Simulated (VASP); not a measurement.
# CaSe (P6_3/mmc) in VASP: a series of runs

Aim: see how the results for CaSe move with the level of theory and the settings. Levels: PBEsol, LDA, PBE. Tasks: relaxation of cell and atoms.

All numbers are computed with VASP 6.6.1; they aren't measurements. Logs are shortened: lines on timing, memory, paths and dates and some standing lists are left out, and cuts for length are marked.

### 1 The cell of the first run

Symmetry: P6_3/mmc, No. 194, hexagonal system. The conventional cell has a = 4.150 Å, b = 4.150 Å, c = 7.199 Å, α = 90.00°, β = 90.00°, γ = 120.00°. Ca (site symmetry -3m) has 6 Se at 3.00 Å and 2 Ca at 3.60 Å within 3.9 Å. Within 3.9 Å of Se (site symmetry -6m2) lie 6 Ca at 3.00 Å.

### 2 Relaxation of cell and atoms, PBEsol

File INCAR:

```
ALGO = Normal
EDIFF = 1E-6
EDIFFG = -0.005
ENCUT = 600
GGA = PS
IBRION = 2
ISIF = 3
ISMEAR = -1
LASPH = True
LCHARG = False
LREAL = False
LWAVE = False
NELM = 100
NSW = 80
PREC = Accurate
SIGMA = 0.02
```

File KPOINTS:

```
k-points
0
Gamma
  6 6 4
```

File POSCAR:

```
CaSe
1.0
    4.1498069770      0.0000000000      0.0000000000
   -2.0749034885      3.5938382629      0.0000000000
    0.0000000000      0.0000000000      7.1990692080
Ca Se
2 2
Direct
    0.0000000000      0.0000000000      0.0000000000
    0.0000000000      0.0000000000      0.5000000000
    0.3333333333      0.6666666667      0.2500000000
    0.6666666667      0.3333333333      0.7500000000
```

Potentials or basis: VASP PAW PBE potentials, release 64 (Ca_sv, Se).

Command:

```bash
$ cat potpaw_PBE.64/Ca_sv/POTCAR potpaw_PBE.64/Se/POTCAR > POTCAR
$ mpirun -np 1 vasp_std > vasp.out
```

OUTCAR:

```text
EDIFF = 1E-6
   EDIFFG = -0.005
   ENCUT = 600
   GGA = PS
   IBRION = 2
   ISIF = 3
   ISMEAR = -1
   LASPH = True
   LREAL = False
   NELM = 100
   NSW = 80
   PREC = Accurate

 ion  position               nearest neighbor table
   1  0.000  0.000  0.000-
   2  0.000  0.000  0.500-
   3  0.333  0.667  0.250-
   4  0.667  0.333  0.750-

  LATTYP: Found a hexagonal cell.
 ALAT       =     4.1498069770
 C/A-ratio  =     1.7347961599

  Lattice vectors:

 A1 = (   4.1498069770,   0.0000000000,   0.0000000000)
 A2 = (  -2.0749034885,   3.5938382629,   0.0000000000)
 A3 = (   0.0000000000,   0.0000000000,   7.1990692080)

Analysis of symmetry for initial positions (statically):
=====================================================================
 Subroutine PRICEL returns:
 Original cell was already a primitive cell.

 Routine SETGRP: Setting up the symmetry group for a
 hexagonal supercell.

 Subroutine GETGRP returns: Found 24 space group operations
 (whereof 12 operations were pure point group operations)
 out of a pool of 24 trial point group operations.

The static configuration has the point symmetry D_3d.
 The point group associated with its full space group is D_6h.

Analysis of symmetry for dynamics (positions and initial velocities):
=====================================================================
 Subroutine PRICEL returns:
 Original cell was already a primitive cell.

 Routine SETGRP: Setting up the symmetry group for a
 hexagonal supercell.

 Subroutine GETGRP returns: Found 24 space group operations
 (whereof 12 operations were pure point group operations)
 out of a pool of 24 trial point group operations.

The dynamic configuration has the point symmetry D_3d.
 The point group associated with its full space group is D_6h.

 Subroutine INISYM returns: Found 24 space group operations
 (whereof 12 operations are pure point group operations),
 and found     1 'primitive' translations

----------------------------------------------------------------------------------------

                                     Primitive cell

  volume of cell :     107.3650

  direct lattice vectors                    reciprocal lattice vectors
     4.149806977  0.000000000  0.000000000     0.240975064  0.139127018  0.000000000
    -2.074903488  3.593838263  0.000000000     0.000000000  0.278254036  0.000000000
     0.000000000  0.000000000  7.199069208     0.000000000  0.000000000  0.138906846

  length of vectors
     4.149806977  4.149806977  7.199069208     0.278254036  0.278254036  0.138906846

  position of ions in fractional coordinates (direct lattice)
     0.000000000  0.000000000  0.000000000
     0.000000000  0.000000000  0.500000000
     0.333333333  0.666666667  0.250000000
     0.666666667  0.333333333  0.750000000

  ion indices of the primitive-cell ions
   primitive index   ion index
                 1           1
                 2           2
                 3           3
                 4           4

----------------------------------------------------------------------------------------

 KPOINTS: k-points

Automatic generation of k-mesh.
 Grid dimensions read from file:
 generate k-points for:    6    6    4

 Generating k-lattice:

  Cartesian coordinates                     Fractional coordinates (reciprocal lattice)
     0.040162511  0.023187836  0.000000000     0.166666667  0.000000000  0.000000000
     0.000000000  0.046375673  0.000000000     0.000000000  0.166666667  0.000000000
     0.000000000  0.000000000  0.034726712     0.000000000  0.000000000  0.250000000

  Length of vectors
     0.046375673  0.046375673  0.034726712

  Shift w.r.t. Gamma in fractional coordinates (k-lattice)
     0.000000000  0.000000000  0.000000000

 Subroutine IBZKPT returns following result:
 ===========================================

 Found     21 irreducible k-points:

 Following reciprocal coordinates:
            Coordinates               Weight
  0.000000  0.000000  0.000000      1.000000
  0.166667 -0.000000  0.000000      6.000000
  0.333333 -0.000000  0.000000      6.000000
  0.500000 -0.000000  0.000000      3.000000
  0.166667  0.166667  0.000000      6.000000
  0.333333  0.166667  0.000000     12.000000
[... 13 lines left out ...]
  0.333333  0.166667  0.500000     12.000000
  0.333333  0.333333  0.500000      2.000000
   k-points           NKPTS =     21   k-points in BZ     NKDIM =     21   number of bands    NBANDS=     20
   number of dos      NEDOS =    301   number of ions     NIONS =      4
   total plane-waves  NPLWV =  77760
   dimension x,y,z NGX =    36 NGY =   36 NGZ =   60
   dimension x,y,z NGXF=    72 NGYF=   72 NGZF=  120
   ions per type =               2   2
   NGX,Y,Z   is equivalent  to a cutoff of  14.42, 14.42, 13.86 a.u.
   NGXF,Y,Z  is equivalent  to a cutoff of  28.84, 28.84, 27.71 a.u.
 SYSTEM =  unknown system
   PREC   = accura    normal or accurate (medium, high low for compatibility)
   ISTART =      0    job   : 0-new  1-cont  2-samecut
   ICHARG =      2    charge: 1-file 2-atom 10-const
   ISPIN  =      1    spin polarized calculation?
   LNONCOLLINEAR =      F non collinear calculations
   LSORBIT =      F    spin-orbit coupling
   LASPH  =      T    aspherical Exc in radial PAW
   ENCUT  =  600.0 eV  44.10 Ry    6.64 a.u.   8.29  8.29 14.38*2*pi/ulx,y,z
   NELM   =    100;   NELMIN=  2; NELMDL= -5     # of ELM steps
   EDIFF  = 0.1E-05   stopping-criterion for ELM
   LREAL  =      F    real-space projection
   EDIFFG = -.5E-02   stopping-criterion for IOM
   NSW    =     80    number of steps for IOM
   IBRION =      2    ionic relax: 0-MD 1-quasi-New 2-CG
   NFREE  =      1    steps in history (QN), initial steepest desc. (CG)
   ISIF   =      3    stress and relaxation
   ISYM   =      2    0-nonsym 1-usesym 2-fastsym
   POTIM  = 0.5000    time-step for ionic-motion
   TEBEG  =    0.0;   TEEND  =   0.0 temperature during run
   PSTRESS=    0.0 pullay stress
   NELECT =      32.0000    total number of electrons
   NUPDOWN=      -1.0000    fix difference up-down
   EMIN   =  10.00;   EMAX   =-10.00  energy-range for DOS
   EFERMI =   0.00;   METHOD = LEGACY
   ISMEAR =    -1;   SIGMA  =   0.02  broadening in eV -4-tet -1-fermi 0-gaus
   EFERMI_NEDOS =   21; number of points for ismear=-14 and -15
   IALGO  =     38    algorithm
   IMIX   =      4    mixing-type and parameters
     AMIX     =   0.40;   BMIX     =  1.00
     AMIX_MAG =   1.60;   BMIX_MAG =  1.00
  volume/ion in A,a.u.               =      26.84       181.13
  Fermi-wavevector in a.u.,A,eV,Ry     =   1.093546  2.066503 16.270443  1.195844
  Thomas-Fermi vector in A             =   2.229834
   LORBIT       =      0    0 simple, 1 ext, 2 COOP (PROOUT), +10 PAW based schemes
   GGA     = PS    functional components
   LHFCALC =     F    Hartree Fock is set to
   AEXX    =    0.0000 exact exchange contribution
   IVDW    =     0    specifies the selected vdW correction
   LEPSILON=     F    determine dielectric tensor
   LRPA    =     F    only Hartree local field effects (RPA)
 conjugate gradient relaxation of ions
 non-spin polarized calculation
  energy-cutoff  :      600.00
  volume of cell :      107.37
 maximum number of plane-waves:      3608
 NGX is ok and might be reduce to    36

--------------------------------------- Ionic step        1  -------------------------------------------

 number of electron      32.0000002 magnetization

 Free energy of the ion-electron system (eV)
  ---------------------------------------------------
  ext. energy  EPLUGINS =         0.00000000
  ---------------------------------------------------
  free energy    TOTEN  =       -19.82715578 eV

  energy without entropy =      -19.82715578  energy(sigma->0) =      -19.82715578

------------------------ aborting loop because EDIFF is reached ----------------------------------------

  FORCE on cell =-STRESS in cart. coord.  units (eV):
  Direction    XX          YY          ZZ          XY          YZ          ZX
  --------------------------------------------------------------------------------------
  -------------------------------------------------------------------------------------
  Total       -1.3036420     -1.3036420     -1.3070550      0.0000000     -0.0000000      0.0000000
  in kB      -19.4538761    -19.4538761    -19.5048074      0.0000000     -0.0000000      0.0000000
  external PRESSURE =     -19.4708532 kB  Pullay stress =       0.0000000 kB
[... 23 lines left out ...]
  energy  without entropy=      -19.8271557833  energy(sigma->0) =      -19.82715578

--------------------------------------- Ionic step        2  -------------------------------------------

 number of electron      31.9999997 magnetization

 E-fermi :   2.9453     XC(G=0):  -9.3569

 val. band max:        2.5459284042   @ k =   0.0000   0.0000   0.0000
 cond. band min:       4.5871365770   @ k =   0.5000  -0.0000   0.0000
 fundamental gap:      2.0412081728
 Fermi energy:         2.9452807787

 k-point     1 :       0.0000    0.0000    0.0000
  band No.  band energies     occupation
      1     -37.1334      2.00000
      2     -37.1144      2.00000
      3     -18.4149      2.00000
      4     -18.2169      2.00000
      5     -18.2169      2.00000
      6     -18.1903      2.00000
[... 12 lines left out ...]
     19       6.2725      0.00000
[... 646 lines left out ...]
  energy  without entropy=      -19.8544706104  energy(sigma->0) =      -19.85447061

--------------------------------------- Ionic step        7  -------------------------------------------

 number of electron      31.9999997 magnetization

 Free energy of the ion-electron system (eV)
  ---------------------------------------------------
  ext. energy  EPLUGINS =         0.00000000
  ---------------------------------------------------
  free energy    TOTEN  =       -19.85448135 eV

  energy without entropy =      -19.85448135  energy(sigma->0) =      -19.85448135

 E-fermi :   3.0256     XC(G=0):  -9.3293

 val. band max:        2.5074324720   @ k =   0.0000   0.0000   0.0000
 cond. band min:       4.5581826691   @ k =   0.5000  -0.0000   0.0000
 fundamental gap:      2.0507501971
 Fermi energy:         3.0255962723

 k-point     1 :       0.0000    0.0000    0.0000
  band No.  band energies     occupation
      1     -37.1968      2.00000
      2     -37.1788      2.00000
      3     -18.4682      2.00000
      4     -18.2792      2.00000
      5     -18.2792      2.00000
      6     -18.2538      2.00000
[... 12 lines left out ...]
     19       6.2380      0.00000
[... 490 lines left out ...]
  FREE ENERGIE OF THE ION-ELECTRON SYSTEM (eV)
  ---------------------------------------------------
  free  energy   TOTEN  =       -19.8544813453 eV

  energy  without entropy=      -19.8544813453  energy(sigma->0) =      -19.85448135

 reached required accuracy - stopping structural energy minimisation
```

Wall time 6.3 min (1 thread of Intel Xeon 8259CL, shared host); peak memory 0.27 GiB.

Results:

| Item | Value |
| --- | --- |
| Free energy | -19.8545 eV |
| Relaxed volume | 25.76 Å³/atom |
| Relaxed cell | a = 4.090 Å, b = 4.090 Å, c = 7.114 Å, α = 90.00°, β = 90.00°, γ = 120.00° |
| Space group after relaxing (to 0.1 Å) | P6_3/mmc (No. 194) |
| Energy gained by relaxing | 6.8 meV/atom |
| Ionic steps | 7 |
| Pressure after relaxing | 0.0 GPa |
| Band gap on the k mesh | 2.05 eV (least direct gap 2.29 eV) |

Step by step:
```
step  energy change (eV)  largest force (eV/Å)  pressure (GPa)  volume (Å³)
   1              0.0000                0.0000           -1.95       107.37
   2             -0.0265                0.0000            0.34       102.38
   3             -0.0272                0.0000           -0.01       103.04
   4             -0.0272                0.0000            0.04       102.96
   5             -0.0273                0.0000            0.05       102.94
   6             -0.0273                0.0000            0.05       102.93
   7             -0.0273                0.0000           -0.02       103.05
```

Final structure:
```cif
data_structure
_symmetry_space_group_name_H-M 'P 1'
_symmetry_Int_Tables_number 1
_cell_length_a 4.0896
_cell_length_b 4.0896
_cell_length_c 7.1143
_cell_angle_alpha 90.000
_cell_angle_beta 90.000
_cell_angle_gamma 120.000
_cell_volume 103.05
loop_
_atom_site_label
_atom_site_type_symbol
_atom_site_fract_x
_atom_site_fract_y
_atom_site_fract_z
_atom_site_occupancy
Ca1 Ca 0.00000 0.00000 0.00000 1
Ca2 Ca 0.00000 0.00000 0.50000 1
Se1 Se 0.33333 0.66667 0.25000 1
Se2 Se 0.66667 0.33333 0.75000 1
```

Levels at points of the mesh, in eV from the valence-band top:
```csv
k point,band 13,band 14,band 15,band 16,band 17,band 18,band 19,band 20
"(0.00, 0.00, 0.00)",-1.13,-0.38,0.00,0.00,2.29,3.14,3.73,3.73
"(0.50, 0.00, 0.00)",-1.86,-1.77,-1.30,-0.90,2.05,3.60,4.98,5.10
"(0.00, 0.00, 0.50)",-0.66,-0.66,-0.66,-0.66,3.52,3.52,4.26,4.26
"(0.50, 0.00, 0.50)",-1.48,-1.48,-1.11,-1.11,2.89,2.89,4.56,4.56
```

Caveat: the PAW data sets were made with another functional, which shifts forces and pressure a little. A k mesh can miss the band edges.

[end of part 1 of 2]
